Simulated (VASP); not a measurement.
Write the native input for VASP 6.6.1 that does the following.

```yaml
Task: single point
Functional: LDA
Potentials_or_basis: VASP PAW LDA potentials, release 64 (Ti_sv, C)
Cutoff: 600 eV
k_mesh: 11 × 11 × 11
Occupations: fermi-dirac, width 0.1 eV
Spin: no spin polarisation
Dipole_correction: no
Further_INCAR_settings: ALGO = Normal; EDIFF = 1e-06; NBANDS = 15
```

The structure of TiC lies in POSCAR:

```
TiC
1.0
    0.0000000000      2.0681485654      2.0681485654
    2.0681485654      0.0000000000      2.0681485654
    2.0681485654      2.0681485654      0.0000000000
Ti C
1 1
Direct
    0.0000000000      0.0000000000      0.0000000000
    0.5000000000      0.5000000000      0.5000000000
```

These files were run (other wordings do the same):

INCAR

```
PREC     = Accurate       # precision mode
ENCUT    = 600            # plane-wave cutoff, eV
EDIFF    = 1E-6           # SCF threshold, eV
ISMEAR   = -1             # smearing method
SIGMA    = 0.1            # smearing width, eV
LREAL    = F              # projectors in reciprocal space
LASPH    = T              # aspherical terms in the spheres
NELM     = 120            # most SCF steps
ALGO     = Normal         # electronic algorithm
ISIF     = 2              # what is computed and relaxed
LWAVE    = F              # write WAVECAR
LCHARG   = F              # write CHGCAR
NBANDS   = 15             # bands
GGA_COMPAT= F
```

KPOINTS

```
regular mesh
0
Gamma
  11 11 11
```

Potentials or basis: VASP PAW LDA potentials, release 64 (Ti_sv, C).

Launch:

```console
$ cat potpaw_LDA.64/Ti_sv/POTCAR potpaw_LDA.64/C/POTCAR > POTCAR
$ mpirun -np 1 vasp_std > vasp.out
```

It gave:

```
Pressure               : 30.5 GPa
Band gap on the k mesh : zero (bands 8 and 9 overlap by 1.09 eV)
```

Caveat: the cell stands under pressure.

Wall time 16 s on 1 thread of Intel Xeon 8481C, with other jobs on the host, peak memory 0.14 GiB.
